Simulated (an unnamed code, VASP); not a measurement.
**One calculation of Si7Mo, two programs**

Contents of INCAR:

```
SYSTEM = Si7Mo
PREC = Accurate
ENCUT = 500
EDIFF = 1E-6
ISMEAR = 0
SIGMA = 0.1
LREAL = .False.
LASPH = .True.
NELM = 200
ALGO = Normal
ISIF = 2
LWAVE = .False.
LCHARG = .False.
ISPIN = 2
MAGMOM = 0 0 0 0 0 0 0 1
LORBIT = 11
LMAXMIX = 4
GGA = PE
NBANDS = 35
GGA_COMPAT = .False.
```

File KPOINTS:

```
regular mesh
0
Gamma
  6 6 4
  0 0 0
```

File POSCAR:

```
Si7Mo
1.0
    4.4379723141      0.0000000000      0.0000000000
   -2.2189861570      3.8433967653      0.0000000000
    0.0000000000      0.0000000000      7.0590245353
Si Mo
7 1
Direct
    0.3333333333      0.6666666667      0.0000000000
    0.6666666667      0.3333333333      0.0000000000
    0.3333333333      0.6666666667      0.6635500566
    0.6666666667      0.3333333333      0.6635500566
    0.6666666667      0.3333333333      0.3364499434
    0.3333333333      0.6666666667      0.3364499434
    0.0000000000      0.0000000000      0.0000000000
    0.0000000000      0.0000000000      0.5000000000
```

Input for the unnamed code:

```yaml
crystal:
  lattice:
    - [4.4379723141, 0.0, 0.0]
    - [-2.218986157, 3.8433967653, 0.0]
    - [0.0, 0.0, 7.0590245353]
  atoms:
    - { symbol: Si, position: [0.3333333333, 0.6666666667, 0.0] }
    - { symbol: Si, position: [0.6666666667, 0.3333333333, 0.0] }
    - { symbol: Si, position: [0.3333333333, 0.6666666667, 0.6635500566] }
    - { symbol: Si, position: [0.6666666667, 0.3333333333, 0.6635500566] }
    - { symbol: Si, position: [0.6666666667, 0.3333333333, 0.3364499434] }
    - { symbol: Si, position: [0.3333333333, 0.6666666667, 0.3364499434] }
    - { symbol: Si, position: [0.0, 0.0, 0.0] }
    - { symbol: Mo, position: [0.0, 0.0, 0.5], spin: 1.0 }
basis:
  ecutwfc: 420
kpoints:
  mp_grid: { grid: [6, 6, 4] }
hamiltonian:
  xc: pbe
scf:
  occupations: { method: gaussian, width: 0.1 }
  lower_state_search: "off"
output:
  forces: true
  stress: true
  eigenvalues: true
  populations: true
magnetization:
  spin_polarized: true
```

Alike in both runs: task single point; functional PBE; k mesh 6 × 6 × 4; occupations gaussian, width 0.1 eV; collinear spin.

|  | VASP | unnamed code |
| --- | --- | --- |
| version | VASP 6.6.1 | unnamed code |
| potentials or method | VASP PAW PBE potentials, release 64 (Si, Mo_sv) | scalar-relativistic, plane waves, PAW |
| plane-wave cutoff (eV) | 500 | 420 |
| valence electrons in the cell | 42 | 42 |

The unnamed code gave:

```
gap on the k mesh at the Fermi level (eV)                     : none
pressure (GPa)                                                : 1.2
traceless stress, the component that is largest in VASP (GPa) : 0.44
rms of the force components (eV/Å)                            : 0.004
net moment per atom (μB)                                      : 0.00
```

Q: What did VASP give for the same quantities?

A: gap on the k mesh at the Fermi level (eV): none; pressure (GPa): 1.2; traceless stress, the component that is largest in VASP (GPa): 0.42; rms of the force components (eV/Å): 0.006; net moment per atom (μB): 0.00.

Atom by atom the forces differ by 0.002 eV/Å (rms over components). A gap of «none» marks a metal or a gap that the smearing closes. The unnamed code's warnings: seeded moment not kept.

How long it took:

|  | unnamed code | VASP |
| --- | --- | --- |
| wall time | 12 s | not given |
| run on | 1 thread | 1 core |
| processor | Intel Xeon Platinum 8488C (Sapphire Rapids) | virtual AMD Turin |
| launch command | `dft run input.yaml --threads 1 --pin off --max-ram 2560MiB --backend cpu --events-out ev --progress --plain --runs-dir out` | `mpirun -np 1 vasp_std > vasp.out` |

Each time is that of a single run on a shared host, so it is rough. A time includes anything else that the run computed. The unnamed code was a development build.
